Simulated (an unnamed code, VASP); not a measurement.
**Ga: VASP beside the unnamed code**

```
CELL_PARAMETERS angstrom
-1.40400 1.40400 2.22900
1.40400 -1.40400 2.22900
1.40400 1.40400 -2.22900
ATOMIC_POSITIONS crystal
Ga 0.00000 0.00000 0.00000
```

Alike in both runs: task single point; functional r2SCAN; k mesh 8 × 8 × 8; occupations gaussian, width 0.1 eV; no spin polarisation.

|  | VASP | unnamed code |
| --- | --- | --- |
| version | VASP 6.6.1 | unnamed code |
| potentials or method | VASP PAW PBE potentials, release 64 (Ga_d) | scalar-relativistic, plane waves, PAW |
| plane-wave cutoff (eV) | 550 | 500 |
| valence electrons in the cell | 13 | 13 |

```tsv
	VASP	unnamed code	unnamed code less VASP
gap on the k mesh at the Fermi level (eV)	none	none	-
pressure (GPa)	1.0	1.0	+0.04
traceless stress, the component that is largest in VASP (GPa)	3.92	3.92	+0.001
```

VASP's potentials were made for PBE, not for r2SCAN. A gap of «none» marks a metal or a gap that the smearing closes.

The k mesh is coarse, so the values compare programs but aren't converged.

Time and hardware:

- unnamed code: 2.3 s of wall time on 1 thread of an Arm Neoverse V1, started by `dft run input.yaml --threads 1 --pin off --max-ram 2560MiB --backend cpu --events-out ev --progress --plain --runs-dir out`.

Each time is that of a single run on a shared host, so it is rough. A run may also have computed things that aren't shown. The unnamed code was a development build.
